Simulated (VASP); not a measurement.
Wanted: the native input for a VASP 6.6.1 run.

| Item | Value |
| --- | --- |
| Task | single point |
| Functional | PBE |
| Dispersion | D4 |
| Potentials or basis | VASP PAW PBE potentials, release 64 (H) |
| Cutoff | 400 eV |
| k mesh | 1 × 1 × 1 |
| Occupations | gaussian, width 0.02 eV |
| Spin | no spin polarisation |
| Dipole correction | no |
| Further INCAR settings | ALGO = Normal; EDIFF = 1e-06; NBANDS = 8; NELMDL = -8 |

The structure of H2 lies in POSCAR:

```
H
1.0
   10.0000000000      0.0000000000      0.0000000000
    0.0000000000     10.0000000000      0.0000000000
    0.0000000000      0.0000000000     10.0000000000
H
2
Direct
    0.5000000000      0.5000000000      0.4450000000
    0.5000000000      0.5000000000      0.5550000000
```

One way to write it, as run:

INCAR

```
SYSTEM = H
PREC = Accurate
ENCUT = 400
EDIFF = 1E-6
ISMEAR = 0
SIGMA = 0.02
LREAL = .False.
LASPH = .True.
NELM = 120
ALGO = Normal
ISIF = 2
LWAVE = .False.
LCHARG = .False.
GGA = PE
IVDW = 13
NBANDS = 8
GGA_COMPAT = .False.
NELMDL = -8
```

KPOINTS

```
Automatic mesh
0
Gamma
  1 1 1
  0 0 0
```

Potentials or basis: VASP PAW PBE potentials, release 64 (H).

Command:

```console
$ cat potpaw_PBE.64/H/POTCAR > POTCAR
$ mpirun -np 1 vasp_gam > vasp.out
```

Results of the run:

* Largest force: 4.601 eV/Å
* Gap between the frontier levels: 7.74 eV
* Dispersion energy per atom: -0.003 eV

Run time: 29 s on 1 thread of AMD EPYC 7R43 64-Core Processor (Zen 3) (shared host), peak memory 0.57 GiB.
